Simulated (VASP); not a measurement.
A run of VASP 6.6.1:

Contents of INCAR:

```
ALGO     = Normal         # electronic algorithm
DIPOL    = 0.5 0.5 0.364
EDIFF    = 1E-6           # SCF threshold, eV
ENCUT    = 400            # plane-wave cutoff, eV
GGA      = CA             # functional
GGA_COMPAT= False        
IDIPOL   = 3            
ISIF     = 2              # what is computed and relaxed
ISMEAR   = -1             # smearing method
LASPH    = True           # aspherical terms in the spheres
LCHARG   = False          # write CHGCAR
LDIPOL   = True         
LREAL    = False          # projectors in reciprocal space
LWAVE    = False          # write WAVECAR
NBANDS   = 22             # bands
NELM     = 120            # most SCF steps
NELMDL   = -8           
PREC     = Accurate       # precision mode
SIGMA    = 0.05           # smearing width, eV
```

File KPOINTS:

```
k-points
0
Gamma
  12 12 1
```

File POSCAR:

```
Ti2P
1.0
    3.3133109439      0.0000000000      0.0000000000
   -1.6566554719      2.8694114480      0.0000000000
    0.0000000000      0.0000000000     30.2079999984
P Ti
1 2
Direct
    0.0000000000      0.0000000000      0.3641419492
    0.3333333333      0.6666666667      0.4076502244
    0.6666666667      0.3333333333      0.3206336740
```

Potentials or basis: VASP PAW LDA potentials, release 64 (P, Ti_sv).

The run is started by

```sh
$ cat potpaw_LDA.64/P/POTCAR potpaw_LDA.64/Ti_sv/POTCAR > POTCAR
$ mpirun -np 1 vasp_std > vasp.out
```

Hardware: 1 thread of Intel Xeon 8481C, on a shared host.

Estimate the wall time of this run.

Run time: 3 min on 1 thread of Intel Xeon 8481C, with other jobs on the host, peak memory 0.29 GiB. Counts: scf iterations 26, k points 19.
